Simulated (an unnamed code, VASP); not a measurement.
Two plane-wave programs on EuS

```
Eu S
1.0
     0.00000    2.91770    2.91770
     2.91770    0.00000    2.91770
     2.91770    2.91770    0.00000
Eu S
1 1
Cartesian
  0.0000 0.0000 0.0000
  2.9177 2.9177 2.9177
```

Alike in both runs: task single point; functional r2SCAN; k mesh 8 × 8 × 8; occupations fermi-dirac, width 0.05 eV; collinear spin.

|  | VASP | unnamed code |
| --- | --- | --- |
| version | VASP 6.6.1 | unnamed code |
| potentials or method | VASP PAW PBE potentials, release 64 (Eu, S) | unnamed-code PAW |
| plane-wave cutoff (eV) | 800 | 500 |
| valence electrons in the cell | 23 | 23 |

VASP gave:

```
gap on the k mesh at the Fermi level (eV)                     : none
pressure (GPa)                                                : 0.7
net moment per atom (μB)                                      : 3.49
size of the moment on the site where the two differ most (μB) : 6.51
```

Problem. What did the unnamed code give for the same quantities?

Solution. gap on the k mesh at the Fermi level (eV): none; pressure (GPa): 1.1; net moment per atom (μB): 3.49; size of the moment on the site where the two differ most (μB): 6.78.

VASP's potentials were made for PBE, not for r2SCAN. Site moments also hang on the region over which each program counts them. A gap of «none» marks a metal or a gap that the smearing closes. With one functional, cell and mesh, what is left measures potentials, basis and numerics.

Neither program's run includes spin-orbit coupling. Noted on the unnamed code's run: the magnetic or orbital state may not be the lowest.

Cost of the runs:

- unnamed code: 6.1 s of wall time on 2 threads of an Intel Xeon at 2.8 GHz (Skylake/Cascade Lake), started by `dft run input.yaml --threads 2 --pin off --max-ram 5632MiB --backend cpu --events-out ev --progress --plain --runs-dir out`.

Each time is that of a single run on a shared host, so it is rough. A time includes anything else that the run computed. The unnamed code was a development build.
